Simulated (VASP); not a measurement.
# PtSeO in VASP: a series of runs, part 2 of 2

VASP 6.6.1. The steps go on from the part before.

## Step 3: Single point, r2SCAN (uniaxial x strain -1.0%)

POSCAR

```
PtSeO
1.0
    3.4035301387      0.0000000000      0.0000000000
   -1.7017650694      2.9773167300      0.0000000000
    0.0000000000      0.0000000000     29.2963762120
Pt O Se
1 1 1
Direct
   -0.0003859503     -0.0007719007      0.3114960073
    0.3326415344      0.6652830688      0.3438266578
    0.6677444159      0.3354888319      0.2662930257
```

INCAR.step1

```
SYSTEM = PtSeO
PREC = Accurate
ENCUT = 520
ISMEAR = 0
SIGMA = 0.01
LREAL = .FALSE.
LASPH = .TRUE.
NELM = 100
LDIPOL = .TRUE.
IDIPOL = 3
DIPOL = 0.5 0.5 0.307
NBANDS = 18
GGA = PE
ALGO = Normal
EDIFF = 1E-4
LWAVE = .TRUE.
LCHARG = .FALSE.
```

INCAR.step2

```
SYSTEM = PtSeO
PREC = Accurate
ENCUT = 520
EDIFF = 1E-7
ISMEAR = 0
SIGMA = 0.01
LREAL = .FALSE.
LASPH = .TRUE.
NELM = 100
ALGO = Normal
ISIF = 2
LWAVE = .FALSE.
LCHARG = .TRUE.
LDIPOL = .TRUE.
IDIPOL = 3
DIPOL = 0.5 0.5 0.307
METAGGA = R2SCAN
LMIXTAU = .TRUE.
LELF = .TRUE.
LVHAR = .TRUE.
LVACPOTAV = .TRUE.
NBANDS = 18
ISTART = 1
```

KPOINTS

```
Automatic mesh
0
G
  12 12 1
  0 0 0
```

Potentials or basis: VASP PAW PBE potentials, release 64 (Pt, O, Se).

Command:

```
cat potpaw_PBE.64/Pt/POTCAR potpaw_PBE.64/O/POTCAR potpaw_PBE.64/Se/POTCAR > POTCAR
cp INCAR.step1 INCAR
mpirun -np 1 vasp_std > vasp.out
cp INCAR.step2 INCAR
mpirun -np 1 vasp_std > vasp.out
```

OUTCAR:

```text
SYSTEM = PtSeO
   PREC = Accurate
   ENCUT = 520
   EDIFF = 1E-7
   ISMEAR = 0
   LREAL = .FALSE.
   LASPH = .TRUE.
   NELM = 100
   ISIF = 2
   METAGGA = R2SCAN
   ISTART = 1

 ion  position               nearest neighbor table
   1  1.000  0.999  0.311-   2 2.19   2 2.19   2 2.20   3 2.38   3 2.38   3 2.38
   2  0.333  0.665  0.344-   1 2.19   1 2.19   1 2.20
   3  0.668  0.335  0.266-   1 2.38   1 2.38   1 2.38

  LATTYP: Found a base centered orthorhombic cell.
 ALAT       =     3.4035301387
 B/A-ratio  =     1.7495462703
 C/A-ratio  =     8.6076441277

  Lattice vectors:

 A1 = (   1.7017650694,  -2.9773167300,   0.0000000000)
 A2 = (   1.7017650693,   2.9773167300,   0.0000000000)
 A3 = (   0.0000000000,   0.0000000000,  29.2963762120)

Analysis of symmetry for initial positions (statically):
=====================================================================
 Subroutine PRICEL returns:
 Original cell was already a primitive cell.

 Routine SETGRP: Setting up the symmetry group for a
 base centered orthorhombic supercell.

 Subroutine GETGRP returns: Found  2 space group operations
 (whereof  2 operations were pure point group operations)
 out of a pool of  8 trial point group operations.

The static configuration has the point symmetry C_1h.

Analysis of symmetry for dynamics (positions and initial velocities):
=====================================================================
 Subroutine PRICEL returns:
 Original cell was already a primitive cell.

 Routine SETGRP: Setting up the symmetry group for a
 base centered orthorhombic supercell.

 Subroutine GETGRP returns: Found  2 space group operations
 (whereof  2 operations were pure point group operations)
 out of a pool of  8 trial point group operations.

The dynamic configuration has the point symmetry C_1h.

 Subroutine INISYM returns: Found  2 space group operations
 (whereof  2 operations are pure point group operations),
 and found     1 'primitive' translations

----------------------------------------------------------------------------------------

                                     Primitive cell

  volume of cell :     296.8715

  direct lattice vectors                    reciprocal lattice vectors
     3.403530139  0.000000000  0.000000000     0.293812588  0.167936449  0.000000000
    -1.701765069  2.977316730  0.000000000     0.000000000  0.335872899  0.000000000
     0.000000000  0.000000000 29.296376212     0.000000000  0.000000000  0.034133914

  length of vectors
     3.403530139  3.429346769 29.296376212     0.338420579  0.335872899  0.034133914

  position of ions in fractional coordinates (direct lattice)
     0.999614050  0.999228099  0.311496007
     0.332641534  0.665283069  0.343826658
     0.667744416  0.335488832  0.266293026

  ion indices of the primitive-cell ions
   primitive index   ion index
                 1           1
                 2           2
                 3           3

----------------------------------------------------------------------------------------

 KPOINTS: Automatic mesh

Automatic generation of k-mesh.
 Grid dimensions read from file:
 generate k-points for:   12   12    1
[... 22 lines left out ...]
  0.083333 -0.000000  0.000000      4.000000
  0.166667 -0.000000  0.000000      4.000000
  0.250000  0.000000  0.000000      4.000000
  0.333333 -0.000000  0.000000      4.000000
  0.416667 -0.000000  0.000000      4.000000
[... 16 lines left out ...]
  0.333333  0.166667  0.000000      4.000000
  0.416667  0.166667  0.000000      4.000000
 [... further k-points ...]
   k-points           NKPTS =     43   k-points in BZ     NKDIM =     43   number of bands    NBANDS=     18
   number of dos      NEDOS =    301   number of ions     NIONS =      3
   total plane-waves  NPLWV = 175616
   dimension x,y,z NGX =    28 NGY =   28 NGZ =  224
   dimension x,y,z NGXF=    56 NGYF=   56 NGZF=  448
   ions per type =               1   1   1
   NGX,Y,Z   is equivalent  to a cutoff of  13.68, 13.57, 12.71 a.u.
   NGXF,Y,Z  is equivalent  to a cutoff of  27.35, 27.15, 25.42 a.u.
 SYSTEM =  PtSeO
   PREC   = accura    normal or accurate (medium, high low for compatibility)
   ISTART =      1    job   : 0-new  1-cont  2-samecut
   ICHARG =      0    charge: 1-file 2-atom 10-const
   ISPIN  =      1    spin polarized calculation?
   LNONCOLLINEAR =      F non collinear calculations
   LSORBIT =      F    spin-orbit coupling
   LASPH  =      T    aspherical Exc in radial PAW
   ENCUT  =  520.0 eV  38.22 Ry    6.18 a.u.   6.33  6.38 54.47*2*pi/ulx,y,z
   NELM   =    100;   NELMIN=  2; NELMDL=  0     # of ELM steps
   EDIFF  = 0.1E-06   stopping-criterion for ELM
   LREAL  =      F    real-space projection
   EDIFFG = 0.1E-05   stopping-criterion for IOM
   NSW    =      0    number of steps for IOM
   IBRION =     -1    ionic relax: 0-MD 1-quasi-New 2-CG
   NFREE  =      0    steps in history (QN), initial steepest desc. (CG)
   ISIF   =      2    stress and relaxation
   ISYM   =      2    0-nonsym 1-usesym 2-fastsym
   POTIM  = 0.5000    time-step for ionic-motion
   TEBEG  =    0.0;   TEEND  =   0.0 temperature during run
   PSTRESS=    0.0 pullay stress
   NELECT =      22.0000    total number of electrons
   NUPDOWN=      -1.0000    fix difference up-down
   EMIN   =  10.00;   EMAX   =-10.00  energy-range for DOS
   EFERMI =   0.00;   METHOD = LEGACY
   ISMEAR =     0;   SIGMA  =   0.01  broadening in eV -4-tet -1-fermi 0-gaus
   EFERMI_NEDOS =   21; number of points for ismear=-14 and -15
   IALGO  =     38    algorithm
   IMIX   =      4    mixing-type and parameters
     AMIX     =   0.40;   BMIX     =  1.00
     AMIX_MAG =   1.60;   BMIX_MAG =  1.00
  volume/ion in A,a.u.               =      98.96       667.80
  Fermi-wavevector in a.u.,A,eV,Ry     =   0.687637  1.299446  6.433451  0.472845
  Thomas-Fermi vector in A             =   1.768209
   LORBIT       =      0    0 simple, 1 ext, 2 COOP (PROOUT), +10 PAW based schemes
   METAGGA = R2SCAN    functional components
   LHFCALC =     F    Hartree Fock is set to
   AEXX    =    0.0000 exact exchange contribution
   IVDW    =     0    specifies the selected vdW correction
   LEPSILON=     F    determine dielectric tensor
   LRPA    =     F    only Hartree local field effects (RPA)
 non-spin polarized calculation
 Gauss-broadening in eV      SIGMA  =   0.01
  energy-cutoff  :      520.00
  volume of cell :      296.87
 maximum number of plane-waves:      8049
 NGX is ok and might be reduce to    28
   NGX = 13   NGY = 13   NGZ =109

 number of electron      22.0000000 magnetization

 dipolmoment           0.000000      0.000000      0.162449 electrons x Angstroem

 Free energy of the ion-electron system (eV)
  ---------------------------------------------------
  ext. energy  EPLUGINS =         0.00000000
  ---------------------------------------------------
  free energy    TOTEN  =       -72.52468029 eV

  energy without entropy =      -72.52468029  energy(sigma->0) =      -72.52468029

 E-fermi :  -4.5847     XC(G=0):  -2.1301

 val. band max:       -4.6743802081   @ k =  -0.2500   0.0833   0.0000
 cond. band min:      -3.7047287070   @ k =   0.3333   0.3333   0.0000
 fundamental gap:      0.9696515011
 Fermi energy:        -4.5847365280

 k-point     1 :       0.0000    0.0000    0.0000
  band No.  band energies     occupation
      1     -22.9859      2.00000
      2     -19.4890      2.00000
      3     -10.7348      2.00000
      4     -10.6975      2.00000
      5     -10.5645      2.00000
      6      -7.8007      2.00000
[... 481 lines left out ...]
      5      -9.4930      2.00000
      6      -8.6946      2.00000
[... 10 lines left out ...]
     17       5.1270      0.00000
     18       5.3543      0.00000

 [... further k-points ...]

------------------------ aborting loop because EDIFF is reached ----------------------------------------

  FORCE on cell =-STRESS in cart. coord.  units (eV):
  Direction    XX          YY          ZZ          XY          YZ          ZX
  --------------------------------------------------------------------------------------
  -------------------------------------------------------------------------------------
  Total        0.7222173      0.3360076      0.0711076     -0.0000000     -0.0073455      0.0000000
  in kB        3.8977134      1.8133898      0.3837584     -0.0000000     -0.0396430      0.0000000
  external PRESSURE =       2.0316205 kB  Pullay stress =       0.0000000 kB

 VOLUME and BASIS-vectors are now :
 -----------------------------------------------------------------------------
  energy-cutoff  :      520.00
  volume of cell :      296.87
      direct lattice vectors                 reciprocal lattice vectors
     3.403530139  0.000000000  0.000000000     0.293812588  0.167936449  0.000000000
    -1.701765069  2.977316730  0.000000000     0.000000000  0.335872899  0.000000000
     0.000000000  0.000000000 29.296376212     0.000000000  0.000000000  0.034133914

 POSITION                                       TOTAL-FORCE (eV/Angst)
 -----------------------------------------------------------------------------------
      1.70177      2.97502      9.12570        -0.000000      0.003086     -0.004141
     -0.00000      1.98076     10.07288         0.000000     -0.005092      0.045619
      1.70177      0.99886      7.80142        -0.000000      0.002006     -0.041479
 -----------------------------------------------------------------------------------
    total drift:                                0.000000     -0.000200     -0.001429

  FREE ENERGIE OF THE ION-ELECTRON SYSTEM (eV)
  ---------------------------------------------------
  free  energy   TOTEN  =       -72.5246802880 eV

  energy  without entropy=      -72.5246802880  energy(sigma->0) =      -72.52468029

 vacuum level on the upper side and lower side of the slab         3.309         0.408
```

Run time: 14 min. Hardware: 1 thread of Intel Xeon 6975P-C (Granite Rapids), shared host; peak memory 0.64 GiB.

Results:

```yaml
Free_energy: -72.5247 eV
Largest_force: 0.046 eV/Å
Band_gap_on_the_k_mesh: 0.97 eV (least direct gap 1.40 eV)
```

Forces on the atoms (eV/Å):
```
Pt   0.000  0.003 -0.004
O    0.000 -0.005  0.046
Se   0.000  0.002 -0.041
```

Caveat: the cell differs from its parent crystal (uniaxial x strain -1.0%); the PAW data sets were made with another functional, which shifts forces and pressure a little; spin-orbit coupling is left out, which moves the levels of the heavy elements.

## Step 4: Single point, PBE (shear xy strain -3.0%)

INCAR

```
ALGO     = Normal         # electronic algorithm
DIPOL    = 0.5 0.5 0.307
EDIFF    = 1E-6           # SCF threshold, eV
ENCUT    = 520            # plane-wave cutoff, eV
GGA      = PE             # functional
IDIPOL   = 3            
ISIF     = 2              # what is computed and relaxed
ISMEAR   = -1             # smearing method
LASPH    = True           # aspherical terms in the spheres
LCHARG   = False          # write CHGCAR
LDIPOL   = True         
LREAL    = False          # projectors in reciprocal space
LWAVE    = False          # write WAVECAR
NBANDS   = 18             # bands
NELM     = 60             # most SCF steps
PREC     = Accurate       # precision mode
SIGMA    = 0.02           # smearing width, eV
```

KPOINTS

```
k-points
0
Gamma
  12 12 1
```

POSCAR

```
PtSeO
1.0
    3.4379092311     -0.0515686385      0.0000000000
   -1.7636143665      3.0031010492      0.0000000000
    0.0000000000      0.0000000000     29.2963762120
Pt O Se
1 1 1
Direct
   -0.0020011164      0.0000654306      0.3114576785
    0.3296737418      0.6664372595      0.3434831401
    0.6723273746      0.3334973099      0.2666748722
```

Command:

```
cat potpaw_PBE.64/Pt/POTCAR potpaw_PBE.64/O/POTCAR potpaw_PBE.64/Se/POTCAR > POTCAR
mpirun -np 1 vasp_std > vasp.out
```

Wall time 5.9 min (1 thread of Intel Xeon 6975P-C (Granite Rapids), shared host); peak memory 0.77 GiB.

Results (log left out):

| Property | Result |
| --- | --- |
| Free energy | -15.2045 eV |
| Largest force | 0.335 eV/Å |
| Band gap on the k mesh | 0.77 eV (least direct gap 1.19 eV) |

Forces in eV/Å, atoms in the order of the input:
```
Pt   0.007  0.001  0.052
O   -0.017 -0.001  0.282
Se   0.011  0.000 -0.334
```

Levels at points of the mesh, in eV from the valence-band top:
```tsv
k point	band 9	band 10	band 11	band 12	band 13	band 14
(0.00, 0.00, 0.00)	-0.93	-0.79	-0.47	3.12	3.17	3.86
(0.50, 0.00, 0.00)	-2.02	-1.76	-1.03	2.15	2.67	5.11
(0.00, 0.50, 0.00)	-2.01	-1.78	-1.06	2.04	2.72	5.14
(0.50, 0.50, 0.00)	-1.94	-1.86	-1.09	1.95	2.76	5.15
```

Caveat: the cell differs from its parent crystal (shear xy strain -3.0%); spin-orbit coupling is left out, which moves the levels of the heavy elements.

## Step 5: Overview

```csv
level,cell,smearing,gap on the mesh (eV),largest force (eV/Å)
r2SCAN,"a = 3.438, b = 3.310, c = 29.296 Å, angles 90.0, 90.0, 121.3°, 3 atoms, uniaxial y strain -5.0%",gaussian 0.01 eV,0.87,0.06
r2SCAN,"a = 3.404, b = 3.429, c = 29.296 Å, angles 90.0, 90.0, 119.8°, 3 atoms, uniaxial x strain -1.0%",gaussian 0.01 eV,0.97,0.05
PBE,"a = 3.438, b = 3.483, c = 29.296 Å, angles 90.0, 90.0, 121.3°, 3 atoms, shear xy strain -3.0%",fermi-dirac 0.02 eV,0.77,0.33
```

Alike in all rows: task single point; potentials or basis VASP PAW PBE potentials, release 64 (Pt, O, Se); no spin polarisation; k mesh 12 × 12 × 1; cutoff (eV) 520.

Caveats: spin-orbit coupling is left out, which moves the levels of the heavy elements; the PAW data sets were made with another functional, which shifts forces and pressure a little (at least some runs).

Total energies depend on the potentials used, so only differences within one code and one set of settings carry meaning.
